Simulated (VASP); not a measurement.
# ScB2P3 in VASP: notebook, part 2 of 2

VASP 6.6.1.

### Step 3. Single point, PBE

This run uses another cell than the first one, of 12.52 Å³/atom.

Input file INCAR:

```
PREC     = Accurate       # precision mode
ENCUT    = 500            # plane-wave cutoff, eV
EDIFF    = 1E-6           # SCF threshold, eV
ISMEAR   = 0              # smearing method
SIGMA    = 0.2            # smearing width, eV
LREAL    = False          # projectors in reciprocal space
LASPH    = True           # aspherical terms in the spheres
NELM     = 120            # most SCF steps
ALGO     = Normal         # electronic algorithm
ISIF     = 2              # what is computed and relaxed
LWAVE    = False          # write WAVECAR
LCHARG   = False          # write CHGCAR
GGA      = PE             # functional
NBANDS   = 25             # bands
GGA_COMPAT= False
```

Input file KPOINTS:

```
regular mesh
0
Gamma
  4 4 4
```

Input file POSCAR:

```
ScB2P3
1.0
    5.4084966345     -0.0000000030      0.0000000000
   -2.7042483146      4.6838954833      0.0000000000
    0.0000000000      0.0000000000      2.9653664777
Sc B P
1 2 3
Direct
    0.0000000000      0.0000000000      0.5000000000
    0.6666666667      0.3333333333      0.5005179596
    0.3333333333      0.6666666667      0.4994820404
    0.5000000000      0.0000000000      0.0000000000
    0.0000000000      0.5000000000      0.0000000000
    0.5000000000      0.5000000000      0.0000000000
```

Potentials or basis: VASP PAW PBE potentials, release 64 (Sc_sv, B, P).

On the command line:

```sh
$ cat potpaw_PBE.64/Sc_sv/POTCAR potpaw_PBE.64/B/POTCAR potpaw_PBE.64/P/POTCAR > POTCAR
$ mpirun -np 1 vasp_std > vasp.out
```

OUTCAR:

```text
PREC = Accurate
   ENCUT = 500
   EDIFF = 1E-6
   ISMEAR = 0
   LREAL = False
   LASPH = True
   NELM = 120
   ISIF = 2
   GGA = PE

 ion  position               nearest neighbor table
   1  0.000  0.000  0.500-   4 3.08   4 3.08   4 3.08   4 3.08   5 3.08   5 3.08   5 3.08   5 3.08
                             6 3.08   6 3.08   6 3.08   6 3.08
   2  0.667  0.333  0.501-   5 2.15   4 2.15   6 2.15   5 2.15   4 2.15   6 2.15
   3  0.333  0.667  0.499-   5 2.15   4 2.15   6 2.15   5 2.15   4 2.15   6 2.15
   4  0.500  0.000  0.000-   2 2.15   3 2.15   2 2.15   3 2.15   6 2.70   6 2.70   5 2.70   5 2.70
                             1 3.08   1 3.08   1 3.08   1 3.08
   5  0.000  0.500  0.000-   2 2.15   3 2.15   2 2.15   3 2.15   6 2.70   6 2.70   4 2.70   4 2.70
                             1 3.08   1 3.08   1 3.08   1 3.08
   6  0.500  0.500  0.000-   2 2.15   3 2.15   2 2.15   3 2.15   5 2.70   5 2.70   4 2.70   4 2.70
                             1 3.08   1 3.08   1 3.08   1 3.08

  LATTYP: Found a hexagonal cell.
 ALAT       =     5.4084966345
 C/A-ratio  =     0.5482792499

  Lattice vectors:

 A1 = (   5.4084966345,  -0.0000000030,   0.0000000000)
 A2 = (  -2.7042483146,   4.6838954833,   0.0000000000)
 A3 = (   0.0000000000,   0.0000000000,   2.9653664777)

Analysis of symmetry for initial positions (statically):
=====================================================================
 Subroutine PRICEL returns:
 Original cell was already a primitive cell.

 Routine SETGRP: Setting up the symmetry group for a
 hexagonal supercell.

 Subroutine GETGRP returns: Found 12 space group operations
 (whereof 12 operations were pure point group operations)
 out of a pool of 24 trial point group operations.

The static configuration has the point symmetry D_3d.

Analysis of symmetry for dynamics (positions and initial velocities):
=====================================================================
 Subroutine PRICEL returns:
 Original cell was already a primitive cell.

 Routine SETGRP: Setting up the symmetry group for a
 hexagonal supercell.

[... 124 lines left out ...]
   LORBIT       =      0    0 simple, 1 ext, 2 COOP (PROOUT), +10 PAW based schemes
   GGA     = PE    functional components
   LHFCALC =     F    Hartree Fock is set to
   AEXX    =    0.0000 exact exchange contribution
   IVDW    =     0    specifies the selected vdW correction
   LEPSILON=     F    determine dielectric tensor
   LRPA    =     F    only Hartree local field effects (RPA)
 non-spin polarized calculation
 Gauss-broadening in eV      SIGMA  =   0.20
  energy-cutoff  :      500.00
  volume of cell :       75.12
 maximum number of plane-waves:      1928
 NGX is ok and might be reduce to    40
   NGX = 19   NGY = 19   NGZ = 11

 number of electron      31.9999996 magnetization

 Free energy of the ion-electron system (eV)
  ---------------------------------------------------
  ext. energy  EPLUGINS =         0.00000000
  ---------------------------------------------------
  free energy    TOTEN  =       -33.57347843 eV

  energy without entropy =      -33.53157184  energy(sigma->0) =      -33.55252514

 E-fermi :   8.4248     XC(G=0): -11.4697

 val. band max:        8.2677278244   @ k =   0.2500   0.2500   0.2500
 cond. band min:       8.4670714764   @ k =   0.2500   0.0000   0.2500
 fundamental gap:      0.1993436520
 Fermi energy:         8.4247677821

 k-point     1 :       0.0000    0.0000    0.0000
  band No.  band energies     occupation
      1     -41.3781      2.00000
      2     -20.0464      2.00000
      3     -20.0464      2.00000
      4     -19.6953      2.00000
      5      -7.5569      2.00000
      6      -2.7177      2.00000
[... 353 lines left out ...]
     24      11.4527      0.00000
     25      13.6003      0.00000

------------------------ aborting loop because EDIFF is reached ----------------------------------------

  FORCE on cell =-STRESS in cart. coord.  units (eV):
  Direction    XX          YY          ZZ          XY          YZ          ZX
  --------------------------------------------------------------------------------------
  -------------------------------------------------------------------------------------
  Total        0.0248906      0.0248906      0.1451283      0.0000000      0.0000000     -0.0000000
  in kB        0.5308651      0.5308651      3.0952848      0.0000000      0.0000000     -0.0000000
  external PRESSURE =       1.3856717 kB  Pullay stress =       0.0000000 kB

 VOLUME and BASIS-vectors are now :
 -----------------------------------------------------------------------------
  energy-cutoff  :      500.00
  volume of cell :       75.12
      direct lattice vectors                 reciprocal lattice vectors
     5.408496634 -0.000000003  0.000000000     0.184894263  0.106748752  0.000000000
    -2.704248315  4.683895483  0.000000000     0.000000000  0.213497505  0.000000000
     0.000000000  0.000000000  2.965366478     0.000000000  0.000000000  0.337226447

 POSITION                                       TOTAL-FORCE (eV/Angst)
 -----------------------------------------------------------------------------------
      0.00000      0.00000      1.48268         0.000000      0.000000      0.000000
      2.70425      1.56130      1.48422         0.000000     -0.000000     -0.015142
      0.00000      3.12260      1.48115        -0.000000      0.000000      0.015142
      2.70425     -0.00000      0.00000         0.000000      0.000000      0.000000
     -1.35212      2.34195      0.00000         0.000000      0.000000      0.000000
      1.35212      2.34195      0.00000         0.000000      0.000000      0.000000
 -----------------------------------------------------------------------------------
    total drift:                               -0.000000      0.000000      0.000000

  FREE ENERGIE OF THE ION-ELECTRON SYSTEM (eV)
  ---------------------------------------------------
  free  energy   TOTEN  =       -33.5734784313 eV

  energy  without entropy=      -33.5315718399  energy(sigma->0) =      -33.55252514
```

stdout:

```text
POSCAR found type information on POSCAR ScB P
 POSCAR found :  3 types and       6 ions
 scaLAPACK will be used
 LDA part: xc-table for (Slater+PW92), standard interpolation
 POSCAR, INCAR and KPOINTS ok, starting setup
 FFT: planning ... GRIDC
 FFT: planning ... GRID_SOFT
 FFT: planning ... GRID
 WAVECAR not read
 entering main loop
```

It took 37 s on 1 thread of Intel Xeon 8259CL, shared host; peak memory 0.19 GiB.

What came out:

```yaml
Free_energy: -33.5735 eV
Pressure: 0.1 GPa
Largest_force: 0.015 eV/Å
Band_gap_on_the_k_mesh: zero (bands 16 and 17 overlap by 1.91 eV)
```

Forces in eV/Å, atoms in the order of the input:
```
Sc   0.000  0.000  0.000
B    0.000  0.000 -0.015
B    0.000  0.000  0.015
P    0.000  0.000  0.000
P    0.000  0.000  0.000
P    0.000  0.000  0.000
```

Stress tensor (GPa, compression positive):
```
0.05 0.00 0.00
0.00 0.05 0.00
0.00 0.00 0.31
```

Caveat: the k points lie up to 0.53 Å⁻¹ apart, too coarse for converged energies and pressures of a metal.

The gap in the log of VASP goes by the Fermi energy; the results here count the filled bands.